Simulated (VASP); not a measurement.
Here is a VASP 6.6.1 calculation.

INCAR

```
SYSTEM = Si
PREC = Accurate
ENCUT = 500
EDIFF = 1E-6
ISMEAR = 0
SIGMA = 0.01
LREAL = .FALSE.
LASPH = .TRUE.
NELM = 120
ALGO = Normal
ISIF = 2
LWAVE = .FALSE.
LCHARG = .FALSE.
GGA = PE
NBANDS = 11
GGA_COMPAT = .FALSE.
```

KPOINTS

```
regular mesh
0
G
  9 9 9
  0 0 0
```

The input POSCAR:

```
Si
1.0
    0.0000000000      2.7350069755      2.7350069755
    2.7350069755      0.0000000000      2.7350069755
    2.7350069755      2.7350069755      0.0000000000
Si
2
Direct
    0.7499999999      0.7499999999      0.7499999999
    0.4999999999      0.4999999999      0.4999999999
```

Potentials or basis: VASP PAW PBE potentials, release 64 (Si).

Run with:

```console
$ cat potpaw_PBE.64/Si/POTCAR > POTCAR
$ mpirun -np 1 vasp_std > vasp.out
```

What does it give for the band gap on the k mesh?

0.62 eV (least direct gap 2.56 eV).

Estimate the pressure.

-0.1 GPa.

Caveat: an odd mesh through Γ misses points on the zone boundary, where band edges can lie.

Timing: the PBE single point behind this (2 atoms in its input) took 11 s (wall time) on one MPI rank of Intel Xeon (Emerald Rapids). The host was shared with other jobs, which can slow a run.
